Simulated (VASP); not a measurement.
# ZnSe (F-43m) in VASP: single point with PBE

Aim: the single point of ZnSe with PBE.

Everything below comes from runs of VASP 6.6.1. Logs are shortened: lines on timing, memory, paths and dates and some standing lists are left out, and cuts for length are marked.

## (1) The cell of the first run

It takes space group F-43m (No. 216, cubic). The conventional cell has a = 5.733 Å, b = 5.733 Å, c = 5.733 Å, α = 90.00°, β = 90.00°, γ = 90.00°. Within 3.3 Å of Zn (site symmetry -43m) lie 4 Se at 2.48 Å. Within 3.3 Å of Se (site symmetry -43m) lie 4 Zn at 2.48 Å.

## (2) Single point, PBE

INCAR

```
PREC = Accurate
ENCUT = 500
EDIFF = 1E-6
ISMEAR = 0
SIGMA = 0.02
LREAL = False
LASPH = True
NELM = 120
ALGO = Normal
ISIF = 2
LWAVE = False
LCHARG = False
GGA = PE
NBANDS = 16
GGA_COMPAT = False
```

KPOINTS

```
regular mesh
0
Gamma
  8 8 8
```

POSCAR

```
ZnSe
1.0
    0.0000000000      2.8664716564      2.8664716564
    2.8664716564      0.0000000000      2.8664716564
    2.8664716564      2.8664716564      0.0000000000
Zn Se
1 1
Direct
    0.0000000000      0.0000000000      0.0000000000
    0.2500000000      0.2500000000      0.2500000000
```

Potentials or basis: VASP PAW PBE potentials, release 64 (Zn, Se).

Command:

```bash
$ cat potpaw_PBE.64/Zn/POTCAR potpaw_PBE.64/Se/POTCAR > POTCAR
$ mpirun -np 1 vasp_std > vasp.out
```

OUTCAR:

```text
PREC = Accurate
   ENCUT = 500
   EDIFF = 1E-6
   ISMEAR = 0
   LREAL = False
   LASPH = True
   NELM = 120
   ISIF = 2
   GGA = PE

 ion  position               nearest neighbor table
   1  0.000  0.000  0.000-   2 2.48   2 2.48   2 2.48   2 2.48
   2  0.250  0.250  0.250-   1 2.48   1 2.48   1 2.48   1 2.48

  LATTYP: Found a face centered cubic cell.
 ALAT       =     5.7329433128

  Lattice vectors:

 A1 = (   0.0000000000,   2.8664716564,   2.8664716564)
 A2 = (   2.8664716564,   0.0000000000,   2.8664716564)
 A3 = (   2.8664716564,   2.8664716564,   0.0000000000)

Analysis of symmetry for initial positions (statically):
=====================================================================
 Subroutine PRICEL returns:
 Original cell was already a primitive cell.

 Routine SETGRP: Setting up the symmetry group for a
 face centered cubic supercell.

 Subroutine GETGRP returns: Found 24 space group operations
 (whereof 24 operations were pure point group operations)
 out of a pool of 48 trial point group operations.

The static configuration has the point symmetry T_d .

Analysis of symmetry for dynamics (positions and initial velocities):
=====================================================================
 Subroutine PRICEL returns:
 Original cell was already a primitive cell.

 Routine SETGRP: Setting up the symmetry group for a
 face centered cubic supercell.

 Subroutine GETGRP returns: Found 24 space group operations
 (whereof 24 operations were pure point group operations)
 out of a pool of 48 trial point group operations.

The dynamic configuration has the point symmetry T_d .

 Subroutine INISYM returns: Found 24 space group operations
 (whereof 24 operations are pure point group operations),
 and found     1 'primitive' translations

----------------------------------------------------------------------------------------

                                     Primitive cell

  volume of cell :      47.1056

  direct lattice vectors                    reciprocal lattice vectors
     0.000000000  2.866471656  2.866471656    -0.174430471  0.174430471  0.174430471
     2.866471656  0.000000000  2.866471656     0.174430471 -0.174430471  0.174430471
     2.866471656  2.866471656  0.000000000     0.174430471  0.174430471 -0.174430471

  length of vectors
     4.053803093  4.053803093  4.053803093     0.302122437  0.302122437  0.302122437

  position of ions in fractional coordinates (direct lattice)
     0.000000000  0.000000000  0.000000000
     0.250000000  0.250000000  0.250000000

  ion indices of the primitive-cell ions
   primitive index   ion index
                 1           1
                 2           2

----------------------------------------------------------------------------------------

 KPOINTS: regular mesh

Automatic generation of k-mesh.
 Grid dimensions read from file:
 generate k-points for:    8    8    8

 Generating k-lattice:

  Cartesian coordinates                     Fractional coordinates (reciprocal lattice)
    -0.021803809  0.021803809  0.021803809     0.125000000  0.000000000  0.000000000
     0.021803809 -0.021803809  0.021803809     0.000000000  0.125000000  0.000000000
     0.021803809  0.021803809 -0.021803809     0.000000000  0.000000000  0.125000000

  Length of vectors
     0.037765305  0.037765305  0.037765305

  Shift w.r.t. Gamma in fractional coordinates (k-lattice)
     0.000000000  0.000000000  0.000000000

 Subroutine IBZKPT returns following result:
 ===========================================

 Found     29 irreducible k-points:

 Following reciprocal coordinates:
            Coordinates               Weight
  0.000000  0.000000  0.000000      1.000000
  0.125000  0.000000  0.000000      8.000000
  0.250000  0.000000  0.000000      8.000000
  0.375000  0.000000  0.000000      8.000000
  0.500000  0.000000  0.000000      4.000000
  0.125000  0.125000  0.000000      6.000000
[... 16 lines left out ...]
  0.500000  0.250000  0.125000     48.000000
 -0.375000  0.250000  0.125000     24.000000
 [... further k-points ...]
   k-points           NKPTS =     29   k-points in BZ     NKDIM =     29   number of bands    NBANDS=     16
   number of dos      NEDOS =    301   number of ions     NIONS =      2
   total plane-waves  NPLWV =  27000
   dimension x,y,z NGX =    30 NGY =   30 NGZ =   30
   dimension x,y,z NGXF=    60 NGYF=   60 NGZF=   60
   ions per type =               1   1
   NGX,Y,Z   is equivalent  to a cutoff of  12.30, 12.30, 12.30 a.u.
   NGXF,Y,Z  is equivalent  to a cutoff of  24.61, 24.61, 24.61 a.u.
 SYSTEM =  unknown system
   PREC   = accura    normal or accurate (medium, high low for compatibility)
   ISTART =      0    job   : 0-new  1-cont  2-samecut
   ICHARG =      2    charge: 1-file 2-atom 10-const
   ISPIN  =      1    spin polarized calculation?
   LNONCOLLINEAR =      F non collinear calculations
   LSORBIT =      F    spin-orbit coupling
   LASPH  =      T    aspherical Exc in radial PAW
   ENCUT  =  500.0 eV  36.75 Ry    6.06 a.u.   7.39  7.39  7.39*2*pi/ulx,y,z
   NELM   =    120;   NELMIN=  2; NELMDL= -5     # of ELM steps
   EDIFF  = 0.1E-05   stopping-criterion for ELM
   LREAL  =      F    real-space projection
   EDIFFG = 0.1E-04   stopping-criterion for IOM
   NSW    =      0    number of steps for IOM
   IBRION =     -1    ionic relax: 0-MD 1-quasi-New 2-CG
   NFREE  =      0    steps in history (QN), initial steepest desc. (CG)
   ISIF   =      2    stress and relaxation
   ISYM   =      2    0-nonsym 1-usesym 2-fastsym
   POTIM  = 0.5000    time-step for ionic-motion
   TEBEG  =    0.0;   TEEND  =   0.0 temperature during run
   PSTRESS=    0.0 pullay stress
   NELECT =      18.0000    total number of electrons
   NUPDOWN=      -1.0000    fix difference up-down
   EMIN   =  10.00;   EMAX   =-10.00  energy-range for DOS
   EFERMI =   0.00;   METHOD = LEGACY
   ISMEAR =     0;   SIGMA  =   0.02  broadening in eV -4-tet -1-fermi 0-gaus
   EFERMI_NEDOS =   21; number of points for ismear=-14 and -15
   IALGO  =     38    algorithm
   IMIX   =      4    mixing-type and parameters
     AMIX     =   0.40;   BMIX     =  1.00
     AMIX_MAG =   1.60;   BMIX_MAG =  1.00
  volume/ion in A,a.u.               =      23.55       158.94
  Fermi-wavevector in a.u.,A,eV,Ry     =   1.187977  2.244951 19.201756  1.411289
  Thomas-Fermi vector in A             =   2.324117
   LORBIT       =      0    0 simple, 1 ext, 2 COOP (PROOUT), +10 PAW based schemes
   GGA     = PE    functional components
   LHFCALC =     F    Hartree Fock is set to
   AEXX    =    0.0000 exact exchange contribution
   IVDW    =     0    specifies the selected vdW correction
   LEPSILON=     F    determine dielectric tensor
   LRPA    =     F    only Hartree local field effects (RPA)
 non-spin polarized calculation
 Gauss-broadening in eV      SIGMA  =   0.02
  energy-cutoff  :      500.00
  volume of cell :       47.11
 maximum number of plane-waves:      1243
 NGX is ok and might be reduce to    30

 number of electron      18.0000017 magnetization

 Free energy of the ion-electron system (eV)
  ---------------------------------------------------
  ext. energy  EPLUGINS =         0.00000000
  ---------------------------------------------------
  free energy    TOTEN  =        -6.03233421 eV

  energy without entropy =       -6.03233421  energy(sigma->0) =       -6.03233421

 E-fermi :   1.4100     XC(G=0):  -9.1655

 val. band max:        1.3243261201   @ k =   0.0000   0.0000   0.0000
 cond. band min:       2.4776102461   @ k =   0.0000   0.0000   0.0000
 fundamental gap:      1.1532841260
 Fermi energy:         1.4099842541

 k-point     1 :       0.0000    0.0000    0.0000
  band No.  band energies     occupation
      1     -11.7202      2.00000
      2      -5.1026      2.00000
      3      -5.1026      2.00000
      4      -5.1026      2.00000
      5      -4.7633      2.00000
      6      -4.7633      2.00000
[... 8 lines left out ...]
     15      12.7125      0.00000
     16      12.7125      0.00000

 k-point     2 :       0.1250    0.0000    0.0000
  band No.  band energies     occupation
      1     -11.6261      2.00000
      2      -5.0937      2.00000
      3      -5.0880      2.00000
      4      -5.0880      2.00000
      5      -4.7645      2.00000
      6      -4.7645      2.00000
[... 8 lines left out ...]
     15      11.9588      0.00000
     16      11.9789      0.00000

 k-point     3 :       0.2500    0.0000    0.0000
  band No.  band energies     occupation
      1     -11.3827      2.00000
      2      -5.0558      2.00000
      3      -5.0558      2.00000
      4      -5.0355      2.00000
      5      -4.7631      2.00000
      6      -4.7631      2.00000
[... 8 lines left out ...]
     15      11.7229      0.00000
     16      11.9809      0.00000

 k-point     4 :       0.3750    0.0000    0.0000
  band No.  band energies     occupation
      1     -11.1112      2.00000
      2      -5.0299      2.00000
      3      -5.0299      2.00000
      4      -4.8489      2.00000
      5      -4.7534      2.00000
      6      -4.7534      2.00000
[... 8 lines left out ...]
     15      12.7906      0.00000
     16      12.7906      0.00000
[... 324 lines left out ...]
 k-point    22 :       0.3750    0.2500    0.1250
  band No.  band energies     occupation
      1     -11.1929      2.00000
      2      -5.0550      2.00000
      3      -5.0075      2.00000
      4      -4.9782      2.00000
      5      -4.7754      2.00000
      6      -4.7406      2.00000
[... 8 lines left out ...]
     15      13.4692      0.00000
     16      14.5832      0.00000

 k-point    23 :       0.5000    0.2500    0.1250
  band No.  band energies     occupation
      1     -10.9668      2.00000
      2      -5.0113      2.00000
      3      -4.9849      2.00000
      4      -4.8562      2.00000
      5      -4.7514      2.00000
      6      -4.6997      2.00000
[... 8 lines left out ...]
     15      13.7610      0.00000
     16      14.8811      0.00000

 k-point    24 :      -0.3750    0.2500    0.1250
  band No.  band energies     occupation
      1     -10.8667      2.00000
      2      -5.0043      2.00000
      3      -4.9723      2.00000
      4      -4.7902      2.00000
      5      -4.7563      2.00000
      6      -4.5698      2.00000
[... 8 lines left out ...]
     15      13.9454      0.00000
     16      14.7362      0.00000

 [... further k-points ...]
[... 5 lines left out ...]
  --------------------------------------------------------------------------------------
  -------------------------------------------------------------------------------------
  Total        0.0593181      0.0593181      0.0593181      0.0000000      0.0000000      0.0000000
  in kB        2.0175513      2.0175513      2.0175513      0.0000000      0.0000000      0.0000000
  external PRESSURE =       2.0175513 kB  Pullay stress =       0.0000000 kB

 VOLUME and BASIS-vectors are now :
 -----------------------------------------------------------------------------
  energy-cutoff  :      500.00
  volume of cell :       47.11
      direct lattice vectors                 reciprocal lattice vectors
     0.000000000  2.866471656  2.866471656    -0.174430471  0.174430471  0.174430471
     2.866471656  0.000000000  2.866471656     0.174430471 -0.174430471  0.174430471
     2.866471656  2.866471656  0.000000000     0.174430471  0.174430471 -0.174430471

 POSITION                                       TOTAL-FORCE (eV/Angst)
 -----------------------------------------------------------------------------------
      0.00000      0.00000      0.00000         0.000000      0.000000      0.000000
      1.43324      1.43324      1.43324        -0.000000     -0.000000     -0.000000
 -----------------------------------------------------------------------------------
    total drift:                               -0.000000     -0.000000     -0.000001

  FREE ENERGIE OF THE ION-ELECTRON SYSTEM (eV)
  ---------------------------------------------------
  free  energy   TOTEN  =        -6.0323342132 eV

  energy  without entropy=       -6.0323342132  energy(sigma->0) =       -6.03233421
```

It took 34 s on 1 thread of Intel Xeon 8481C, shared host; peak memory 0.17 GiB.

Results:

| Item | Value |
| --- | --- |
| Free energy | -6.0323 eV |
| Pressure | 0.2 GPa |
| Band gap on the k mesh | 1.15 eV |
